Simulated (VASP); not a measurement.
# Cu (Fm-3m) in VASP: elastic constants with PBEsol

Aim: the elastic constants of Cu with PBEsol.

Program: VASP 6.6.1. These are calculated values, not measurements. Logs are shortened: lines on timing, memory, paths and dates and some standing lists are left out, and cuts for length are marked.

## 1. The cell of the first run

The structure is cubic, space group Fm-3m (No. 225). The conventional cell has a = 3.502 Å, b = 3.502 Å, c = 3.502 Å, α = 90.00°, β = 90.00°, γ = 90.00°. Cu (site symmetry m-3m) has 12 Cu at 2.48 Å within 3.3 Å.

## 2. Elastic constants, PBEsol

File INCAR:

```
PREC = Accurate
ENCUT = 600
EDIFF = 1E-8
ISMEAR = -1
SIGMA = 0.05
LREAL = F
LASPH = T
NELM = 100
ALGO = Normal
ISIF = 3
LWAVE = F
LCHARG = F
GGA = PS
IBRION = 6
NFREE = 2
POTIM = 0.015
NSW = 1
```

File KPOINTS:

```
Automatic mesh
0
Gamma
  26 26 26
```

File POSCAR:

```
Cu
1.0
    0.0000000000      1.7510297665      1.7510297665
    1.7510297665      0.0000000000      1.7510297665
    1.7510297665      1.7510297665      0.0000000000
Cu
1
Direct
    0.0000000000      0.0000000000      0.0000000000
```

Potentials or basis: VASP PAW PBE potentials, release 64 (Cu).

Launch:

```bash
$ cat potpaw_PBE.64/Cu/POTCAR > POTCAR
$ mpirun -np 1 vasp_std > vasp.out
```

OUTCAR:

```text
PREC = Accurate
   ENCUT = 600
   EDIFF = 1E-8
   ISMEAR = -1
   LREAL = F
   LASPH = T
   NELM = 100
   ISIF = 3
   GGA = PS
   IBRION = 6
   NFREE = 2
   POTIM = 0.015
   NSW = 1

 ion  position               nearest neighbor table
   1  0.000  0.000  0.000-

  LATTYP: Found a face centered cubic cell.
 ALAT       =     3.5020595330

  Lattice vectors:

 A1 = (   0.0000000000,   1.7510297665,   1.7510297665)
 A2 = (   1.7510297665,   0.0000000000,   1.7510297665)
 A3 = (   1.7510297665,   1.7510297665,   0.0000000000)

Analysis of symmetry for initial positions (statically):
=====================================================================
 Subroutine PRICEL returns:
 Original cell was already a primitive cell.

 Routine SETGRP: Setting up the symmetry group for a
 face centered cubic supercell.

 Subroutine GETGRP returns: Found 48 space group operations
 (whereof 48 operations were pure point group operations)
 out of a pool of 48 trial point group operations.

The static configuration has the point symmetry O_h .

Analysis of symmetry for dynamics (positions and initial velocities):
=====================================================================
 Subroutine PRICEL returns:
 Original cell was already a primitive cell.

 Routine SETGRP: Setting up the symmetry group for a
 face centered cubic supercell.

 Subroutine GETGRP returns: Found 48 space group operations
 (whereof 48 operations were pure point group operations)
 out of a pool of 48 trial point group operations.

The dynamic configuration has the point symmetry O_h .

 Subroutine INISYM returns: Found 48 space group operations
 (whereof 48 operations are pure point group operations),
 and found     1 'primitive' translations

----------------------------------------------------------------------------------------

                                     Primitive cell

  volume of cell :      10.7377

[... 325 lines left out ...]
 fundamental gap:      0.0161350649
 Fermi energy:         8.6453781253

 k-point     1 :       0.0000    0.0000    0.0000
  band No.  band energies     occupation
      1      -1.5039      2.00000
      2       5.3003      2.00000
      3       5.3003      2.00000
      4       5.3003      2.00000
      5       6.2645      2.00000
      6       6.2645      2.00000
      7      31.9765      0.00000
      8      35.3452      0.00000
      9      35.3452      0.00000
[... 265 lines left out ...]
 k-point    24 :       0.3846    0.0385    0.0000
  band No.  band energies     occupation
      1       2.5346      2.00000
      2       5.3225      2.00000
      3       5.3702      2.00000
      4       5.5649      2.00000
      5       6.7772      2.00000
      6       6.7792      2.00000
      7      16.2436      0.00000
      8      30.5617      0.00000
      9      31.1580      0.00000

 [... further k-points ...]
[... 5 lines left out ...]
  --------------------------------------------------------------------------------------
  -------------------------------------------------------------------------------------
  Total        0.7230052      0.7230052      0.7230052      0.0000000      0.0000000      0.0000000
  in kB      107.8801181    107.8801181    107.8801181      0.0000000      0.0000000      0.0000000
  external PRESSURE =     107.8801181 kB  Pullay stress =       0.0000000 kB
[... 16 lines left out ...]
  FREE ENERGIE OF THE ION-ELECTRON SYSTEM (eV)
  ---------------------------------------------------
  free  energy   TOTEN  =        -4.2902639985 eV

  energy  without entropy=       -4.2881148476  energy(sigma->0) =       -4.28918942

 INTERNAL STRAIN TENSORS FROM STRAINED CELLS
 ============================================

 INTERNAL STRAIN TENSOR FOR ION    1 for displacements in x,y,z  (eV/Angst):
          X           Y           Z          XY          YZ          ZX
  --------------------------------------------------------------------------------
  x     0.00000     0.00000     0.00000     0.00000     0.00000     0.00000
  y     0.00000     0.00000    -0.00000    -0.00000     0.00000    -0.00000
  z    -0.00000     0.00000     0.00000     0.00000    -0.00000     0.00000

 INTERNAL STRAIN TENSORS FROM DISPLACED ATOMS
 ============================================

 INTERNAL STRAIN TENSOR FOR ION    1 for displacements in x,y,z  (eV/Angst):
          X           Y           Z          XY          YZ          ZX
  --------------------------------------------------------------------------------
  x     0.00000     0.00000     0.00000     0.00000     0.00000     0.00000
  y     0.00000     0.00000     0.00000     0.00000     0.00000     0.00000
  z     0.00000     0.00000     0.00000     0.00000     0.00000     0.00000

 Eigenvectors and eigenvalues of the dynamical matrix
 ----------------------------------------------------

   1 f/i=    0.000000 THz     0.000000 2PiTHz    0.000000 cm-1     0.000000 meV
             X         Y         Z           dx          dy          dz
      0.000000  0.000000  0.000000     0.000000    1.000000    0.000000

   2 f/i=    0.000000 THz     0.000000 2PiTHz    0.000000 cm-1     0.000000 meV
             X         Y         Z           dx          dy          dz
      0.000000  0.000000  0.000000     1.000000    0.000000    0.000000

   3 f/i=    0.000000 THz     0.000000 2PiTHz    0.000000 cm-1     0.000000 meV
             X         Y         Z           dx          dy          dz
      0.000000  0.000000  0.000000     0.000000    0.000000    1.000000

--------------------------------------------------------------------------------------------------------

 ELASTIC MODULI CONTR FROM IONIC RELAXATION (kBar)
 Direction    XX          YY          ZZ          XY          YZ          ZX
 --------------------------------------------------------------------------------
 XX           0.0000      0.0000      0.0000      0.0000      0.0000      0.0000
 YY           0.0000      0.0000      0.0000      0.0000      0.0000      0.0000
 ZZ           0.0000      0.0000      0.0000      0.0000      0.0000      0.0000
 XY           0.0000      0.0000      0.0000      0.0000      0.0000      0.0000
 YZ           0.0000      0.0000      0.0000      0.0000      0.0000      0.0000
 ZX           0.0000      0.0000      0.0000      0.0000      0.0000      0.0000
 --------------------------------------------------------------------------------

 TOTAL ELASTIC MODULI (kBar)
 Direction    XX          YY          ZZ          XY          YZ          ZX
 --------------------------------------------------------------------------------
 XX        2558.5074   1793.6871   1793.6871     -0.0000      0.0000     -0.0000
 YY        1793.6871   2558.5074   1793.6871     -0.0000     -0.0000      0.0000
 ZZ        1793.6871   1793.6871   2558.5074      0.0000     -0.0000      0.0000
 XY          -0.0000     -0.0000      0.0000   1188.2032     -0.0000     -0.0000
 YZ           0.0000     -0.0000     -0.0000     -0.0000   1188.2032     -0.0000
 ZX          -0.0000      0.0000      0.0000     -0.0000     -0.0000   1188.2032
 --------------------------------------------------------------------------------
```

OSZICAR:

```text
N       E                     dE             d eps       ncg     rms          rms(c)
DAV:   1     0.366339417483E+02    0.36634E+02   -0.62196E+03  9624   0.235E+03
DAV:   2    -0.495096260605E+01   -0.41585E+02   -0.39580E+02  9266   0.205E+02
DAV:   3    -0.540222236449E+01   -0.45126E+00   -0.45015E+00 11013   0.308E+01
[... 163 lines left out ...]
DAV:   4    -0.429027015511E+01    0.24943E-03   -0.50060E-04 11791   0.278E-01    0.193E-02
DAV:   5    -0.429026409480E+01    0.60603E-05   -0.75983E-05 10304   0.206E-01    0.480E-03
DAV:   6    -0.429026397940E+01    0.11541E-06   -0.23183E-06 11502   0.354E-02    0.575E-04
DAV:   7    -0.429026399554E+01   -0.16142E-07   -0.24656E-08  6786   0.361E-03    0.154E-04
DAV:   8    -0.429026399847E+01   -0.29327E-08   -0.34174E-09  5047   0.120E-03
  15 F= -.42902640E+01 E0= -.42891894E+01  d E =-.214915E-02
```

Run time: 19 min. Hardware: 1 thread of Intel Xeon 6975P-C (Granite Rapids), shared host; peak memory 1.1 GiB.

Results:

```yaml
Elastic_constants_C11_C12_C44: 267, 190, 119 GPa
Voigt_bulk_modulus: 216 GPa
```

Elastic tensor in Voigt notation (GPa, in the Cartesian axes of the cell as first typed):
```
267 190 190   0   0   0
190 267 190   0   0   0
190 190 267   0   0   0
  0   0   0 119   0   0
  0   0   0   0 119   0
  0   0   0   0   0 119
```

Clamped-ion elastic tensor (GPa):
```
267 190 190   0   0   0
190 267 190   0   0   0
190 190 267   0   0   0
  0   0   0 119   0   0
  0   0   0   0 119   0
  0   0   0   0   0 119
```

Pressure term: the cell is under a pressure of 10.8 GPa, the mean of the first three numbers on OUTCAR's first "in kB" line. That line isn't among those quoted here. VASP's IBRION = 6 tables leave the pressure out of the nine constants of the upper-left block (C11, C12, …, C33). This is a convention, and it matters only for a stressed cell: the moduli and the test of stability need the slopes of stress against strain, which include it. So 10.8 GPa was added to those nine, and the others, such as C44, are unchanged. That makes C11 267 GPa in place of 256, and the Voigt bulk modulus 216 GPa in place of 205. The table in the OUTCAR excerpt is as VASP printed it.

Caveat: the cell is under stress, which shifts elastic constants; the PAW data sets were made with another functional, which shifts forces and pressure a little.
